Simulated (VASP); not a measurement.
# TiC (Fm-3m) in VASP: single point with PBE

Aim: the single point of TiC with PBE.

All numbers are computed with VASP 6.6.1; they aren't measurements. Logs are shortened: lines on timing, memory, paths and dates and some standing lists are left out, and cuts for length are marked.

### Step 1. The cell of the first run

The structure is cubic, space group Fm-3m (No. 225). The conventional cell has a = 4.199 Å, b = 4.199 Å, c = 4.199 Å, α = 90.00°, β = 90.00°, γ = 90.00°. Within 2.8 Å of Ti (site symmetry m-3m) lie 6 C at 2.10 Å. Within 2.8 Å of C (site symmetry m-3m) lie 6 Ti at 2.10 Å.

### Step 2. Single point, PBE (9.25 Å³/atom)

File INCAR:

```
PREC = Accurate
ENCUT = 600
EDIFF = 1E-6
ISMEAR = 0
SIGMA = 0.1
LREAL = False
LASPH = True
NELM = 120
ALGO = Normal
ISIF = 2
LWAVE = False
LCHARG = False
GGA = PE
NBANDS = 15
GGA_COMPAT = False
```

File KPOINTS:

```
regular mesh
0
Gamma
  16 16 16
```

File POSCAR:

```
TiC
1.0
    0.0000000000      2.0993418153      2.0993418153
    2.0993418153      0.0000000000      2.0993418153
    2.0993418153      2.0993418153      0.0000000000
Ti C
1 1
Direct
    0.0000000000      0.0000000000      0.0000000000
    0.5000000000      0.5000000000      0.5000000000
```

Potentials or basis: VASP PAW PBE potentials, release 64 (Ti_sv, C).

Run with:

```console
> cat potpaw_PBE.64/Ti_sv/POTCAR potpaw_PBE.64/C/POTCAR > POTCAR
> mpirun -np 1 vasp_std > vasp.out
```

OUTCAR:

```text
PREC = Accurate
   ENCUT = 600
   EDIFF = 1E-6
   ISMEAR = 0
   LREAL = False
   LASPH = True
   NELM = 120
   ISIF = 2
   GGA = PE

 ion  position               nearest neighbor table
   1  0.000  0.000  0.000-   2 2.10   2 2.10   2 2.10   2 2.10   2 2.10   2 2.10
   2  0.500  0.500  0.500-   1 2.10   1 2.10   1 2.10   1 2.10   1 2.10   1 2.10

  LATTYP: Found a face centered cubic cell.
 ALAT       =     4.1986836306

  Lattice vectors:

 A1 = (   0.0000000000,   2.0993418153,   2.0993418153)
 A2 = (   2.0993418153,   0.0000000000,   2.0993418153)
 A3 = (   2.0993418153,   2.0993418153,   0.0000000000)

Analysis of symmetry for initial positions (statically):
=====================================================================
 Subroutine PRICEL returns:
 Original cell was already a primitive cell.

 Routine SETGRP: Setting up the symmetry group for a
 face centered cubic supercell.

 Subroutine GETGRP returns: Found 48 space group operations
 (whereof 48 operations were pure point group operations)
 out of a pool of 48 trial point group operations.

The static configuration has the point symmetry O_h .

Analysis of symmetry for dynamics (positions and initial velocities):
=====================================================================
 Subroutine PRICEL returns:
 Original cell was already a primitive cell.

 Routine SETGRP: Setting up the symmetry group for a
 face centered cubic supercell.

 Subroutine GETGRP returns: Found 48 space group operations
 (whereof 48 operations were pure point group operations)
 out of a pool of 48 trial point group operations.

The dynamic configuration has the point symmetry O_h .

 Subroutine INISYM returns: Found 48 space group operations
 (whereof 48 operations are pure point group operations),
 and found     1 'primitive' translations

----------------------------------------------------------------------------------------

                                     Primitive cell

  volume of cell :      18.5046

  direct lattice vectors                    reciprocal lattice vectors
     0.000000000  2.099341815  2.099341815    -0.238169886  0.238169886  0.238169886
     2.099341815  0.000000000  2.099341815     0.238169886 -0.238169886  0.238169886
     2.099341815  2.099341815  0.000000000     0.238169886  0.238169886 -0.238169886

  length of vectors
     2.968917667  2.968917667  2.968917667     0.412522343  0.412522343  0.412522343

  position of ions in fractional coordinates (direct lattice)
     0.000000000  0.000000000  0.000000000
     0.500000000  0.500000000  0.500000000

  ion indices of the primitive-cell ions
   primitive index   ion index
                 1           1
                 2           2

----------------------------------------------------------------------------------------

 KPOINTS: regular mesh

Automatic generation of k-mesh.
 Grid dimensions read from file:
 generate k-points for:   16   16   16

 Generating k-lattice:

  Cartesian coordinates                     Fractional coordinates (reciprocal lattice)
    -0.014885618  0.014885618  0.014885618     0.062500000  0.000000000  0.000000000
     0.014885618 -0.014885618  0.014885618     0.000000000  0.062500000  0.000000000
     0.014885618  0.014885618 -0.014885618     0.000000000  0.000000000  0.062500000

  Length of vectors
     0.025782646  0.025782646  0.025782646

  Shift w.r.t. Gamma in fractional coordinates (k-lattice)
     0.000000000  0.000000000  0.000000000

 Subroutine IBZKPT returns following result:
 ===========================================

 Found    145 irreducible k-points:

 Following reciprocal coordinates:
            Coordinates               Weight
  0.000000  0.000000  0.000000      1.000000
  0.062500  0.000000  0.000000      8.000000
  0.125000  0.000000  0.000000      8.000000
  0.187500  0.000000  0.000000      8.000000
  0.250000  0.000000  0.000000      8.000000
  0.312500  0.000000  0.000000      8.000000
[... 16 lines left out ...]
 -0.125000  0.062500  0.000000     24.000000
 -0.062500  0.062500  0.000000     12.000000
 [... further k-points ...]
   k-points           NKPTS =    145   k-points in BZ     NKDIM =    145   number of bands    NBANDS=     15
   number of dos      NEDOS =    301   number of ions     NIONS =      2
   total plane-waves  NPLWV =  13824
   dimension x,y,z NGX =    24 NGY =   24 NGZ =   24
   dimension x,y,z NGXF=    48 NGYF=   48 NGZF=   48
   ions per type =               1   1
   NGX,Y,Z   is equivalent  to a cutoff of  13.44, 13.44, 13.44 a.u.
   NGXF,Y,Z  is equivalent  to a cutoff of  26.88, 26.88, 26.88 a.u.
 SYSTEM =  unknown system
   PREC   = accura    normal or accurate (medium, high low for compatibility)
   ISTART =      0    job   : 0-new  1-cont  2-samecut
   ICHARG =      2    charge: 1-file 2-atom 10-const
   ISPIN  =      1    spin polarized calculation?
   LNONCOLLINEAR =      F non collinear calculations
   LSORBIT =      F    spin-orbit coupling
   LASPH  =      T    aspherical Exc in radial PAW
   ENCUT  =  600.0 eV  44.10 Ry    6.64 a.u.   5.93  5.93  5.93*2*pi/ulx,y,z
   NELM   =    120;   NELMIN=  2; NELMDL= -5     # of ELM steps
   EDIFF  = 0.1E-05   stopping-criterion for ELM
   LREAL  =      F    real-space projection
   EDIFFG = 0.1E-04   stopping-criterion for IOM
   NSW    =      0    number of steps for IOM
   IBRION =     -1    ionic relax: 0-MD 1-quasi-New 2-CG
   NFREE  =      0    steps in history (QN), initial steepest desc. (CG)
   ISIF   =      2    stress and relaxation
   ISYM   =      2    0-nonsym 1-usesym 2-fastsym
   POTIM  = 0.5000    time-step for ionic-motion
   TEBEG  =    0.0;   TEEND  =   0.0 temperature during run
   PSTRESS=    0.0 pullay stress
   NELECT =      16.0000    total number of electrons
   NUPDOWN=      -1.0000    fix difference up-down
   EMIN   =  10.00;   EMAX   =-10.00  energy-range for DOS
   EFERMI =   0.00;   METHOD = LEGACY
   ISMEAR =     0;   SIGMA  =   0.10  broadening in eV -4-tet -1-fermi 0-gaus
   EFERMI_NEDOS =   21; number of points for ismear=-14 and -15
   IALGO  =     38    algorithm
   IMIX   =      4    mixing-type and parameters
     AMIX     =   0.40;   BMIX     =  1.00
     AMIX_MAG =   1.60;   BMIX_MAG =  1.00
  volume/ion in A,a.u.               =       9.25        62.44
  Fermi-wavevector in a.u.,A,eV,Ry     =   1.559630  2.947274 33.095447  2.432447
  Thomas-Fermi vector in A             =   2.662961
   LORBIT       =      0    0 simple, 1 ext, 2 COOP (PROOUT), +10 PAW based schemes
   GGA     = PE    functional components
   LHFCALC =     F    Hartree Fock is set to
   AEXX    =    0.0000 exact exchange contribution
   IVDW    =     0    specifies the selected vdW correction
   LEPSILON=     F    determine dielectric tensor
   LRPA    =     F    only Hartree local field effects (RPA)
 non-spin polarized calculation
 Gauss-broadening in eV      SIGMA  =   0.10
  energy-cutoff  :      600.00
  volume of cell :       18.50
 maximum number of plane-waves:       636
   NGX = 11   NGY = 11   NGZ = 11

 number of electron      15.9999997 magnetization

 Free energy of the ion-electron system (eV)
  ---------------------------------------------------
  ext. energy  EPLUGINS =         0.00000000
  ---------------------------------------------------
  free energy    TOTEN  =       -18.55595222 eV

  energy without entropy =      -18.55418018  energy(sigma->0) =      -18.55506620

 E-fermi :  10.5435     XC(G=0): -13.1887

 val. band max:       10.5256089465   @ k =   0.1250   0.0625   0.0000
 cond. band min:      10.6007392593   @ k =   0.5000   0.5000   0.0000
 fundamental gap:      0.0751303128
 Fermi energy:        10.5434811619

 k-point     1 :       0.0000    0.0000    0.0000
  band No.  band energies     occupation
      1     -45.7710      2.00000
      2     -21.7354      2.00000
      3     -21.7354      2.00000
      4     -21.7354      2.00000
      5      -2.2814      2.00000
      6      11.2695      0.00000
      7      11.2695      0.00000
      8      11.2695      0.00000
      9      12.3466      0.00000
     10      12.3466      0.00000
     11      12.3466      0.00000
     12      12.4646      0.00000
     13      12.4646      0.00000
     14      22.4573      0.00000
     15      24.9532      0.00000

 k-point     2 :       0.0625    0.0000    0.0000
  band No.  band energies     occupation
      1     -45.7668      2.00000
      2     -21.7634      2.00000
      3     -21.7379      2.00000
      4     -21.7379      2.00000
      5      -2.1815      2.00000
      6      10.7831      0.00070
      7      11.0480      0.00000
      8      11.0480      0.00000
      9      11.6588      0.00000
     10      11.6588      0.00000
     11      12.6285      0.00000
     12      13.5221      0.00000
     13      13.5221      0.00000
     14      22.6092      0.00000
     15      25.0362      0.00000

 k-point     3 :       0.1250    0.0000    0.0000
  band No.  band energies     occupation
      1     -45.7550      2.00000
      2     -21.8424      2.00000
      3     -21.7449      2.00000
      4     -21.7449      2.00000
      5      -1.8888      2.00000
      6       9.8429      2.00000
      7      10.2092      2.00000
      8      10.2092      2.00000
      9      11.7479      0.00000
     10      11.7479      0.00000
     11      13.0191      0.00000
     12      14.7032      0.00000
     13      14.7032      0.00000
     14      22.9658      0.00000
     15      25.1914      0.00000

 k-point     4 :       0.1875    0.0000    0.0000
  band No.  band energies     occupation
      1     -45.7371      2.00000
      2     -21.9588      2.00000
      3     -21.7553      2.00000
      4     -21.7553      2.00000
      5      -1.4235      2.00000
      6       8.7568      2.00000
      7       9.3734      2.00000
      8       9.3734      2.00000
      9      12.0727      0.00000
     10      12.0727      0.00000
     11      13.3601      0.00000
     12      15.8891      0.00000
     13      15.8891      0.00000
     14      23.1511      0.00000
     15      25.3973      0.00000
[... 307 lines left out ...]
 k-point    22 :      -0.1875    0.0625    0.0000
  band No.  band energies     occupation
      1     -45.7273      2.00000
      2     -22.0074      2.00000
      3     -21.7870      2.00000
      4     -21.7498      2.00000
      5      -1.1646      2.00000
      6       8.2628      2.00000
      7       8.9004      2.00000
      8       9.1952      2.00000
      9      11.9779      0.00000
     10      12.5469      0.00000
     11      13.6556      0.00000
     12      15.6419      0.00000
     13      16.9227      0.00000
     14      23.2155      0.00000
     15      25.4694      0.00000

 k-point    23 :      -0.1250    0.0625    0.0000
  band No.  band energies     occupation
      1     -45.7462      2.00000
      2     -21.8881      2.00000
      3     -21.7707      2.00000
      4     -21.7409      2.00000
      5      -1.6714      2.00000
      6       9.3295      2.00000
      7       9.6465      2.00000
      8       9.8702      2.00000
      9      11.6200      0.00000
     10      12.2560      0.00000
     11      13.3562      0.00000
     12      14.5629      0.00000
     13      15.7790      0.00000
     14      23.2010      0.00000
     15      25.2540      0.00000

 k-point    24 :      -0.0625    0.0625    0.0000
  band No.  band energies     occupation
      1     -45.7601      2.00000
      2     -21.8019      2.00000
      3     -21.7535      2.00000
      4     -21.7367      2.00000
      5      -2.0184      2.00000
      6      10.2948      1.99956
      7      10.4761      1.65930
      8      10.4915      1.53753
      9      11.3954      0.00000
     10      12.0642      0.00000
     11      13.0039      0.00000
     12      13.6844      0.00000
     13      14.6171      0.00000
     14      22.8417      0.00000
     15      25.1423      0.00000

 [... further k-points ...]

------------------------ aborting loop because EDIFF is reached ----------------------------------------

  FORCE on cell =-STRESS in cart. coord.  units (eV):
  Direction    XX          YY          ZZ          XY          YZ          ZX
  --------------------------------------------------------------------------------------
  -------------------------------------------------------------------------------------
  Total        3.3006287      3.3006287      3.3006287      0.0000000      0.0000000     -0.0000000
  in kB      285.7773359    285.7773359    285.7773359      0.0000000      0.0000000     -0.0000000
  external PRESSURE =     285.7773359 kB  Pullay stress =       0.0000000 kB

 VOLUME and BASIS-vectors are now :
 -----------------------------------------------------------------------------
  energy-cutoff  :      600.00
  volume of cell :       18.50
      direct lattice vectors                 reciprocal lattice vectors
     0.000000000  2.099341815  2.099341815    -0.238169886  0.238169886  0.238169886
     2.099341815  0.000000000  2.099341815     0.238169886 -0.238169886  0.238169886
     2.099341815  2.099341815  0.000000000     0.238169886  0.238169886 -0.238169886

 POSITION                                       TOTAL-FORCE (eV/Angst)
 -----------------------------------------------------------------------------------
      0.00000      0.00000      0.00000         0.000000     -0.000000      0.000000
      2.09934      2.09934      2.09934        -0.000000      0.000000     -0.000000
 -----------------------------------------------------------------------------------
    total drift:                                0.000000     -0.000000     -0.000000

  FREE ENERGIE OF THE ION-ELECTRON SYSTEM (eV)
  ---------------------------------------------------
  free  energy   TOTEN  =       -18.5559522154 eV

  energy  without entropy=      -18.5541801829  energy(sigma->0) =      -18.55506620
```

It took 22 s on 1 thread of Intel Xeon 8481C, shared host; peak memory 0.17 GiB.

Results:

```
Free energy            : -18.5560 eV
Pressure               : 28.6 GPa
Band gap on the k mesh : zero (bands 8 and 9 overlap by 1.15 eV)
```

Caveat: the cell stands under pressure.

The gap in the log of VASP goes by the Fermi energy; the results here count the filled bands.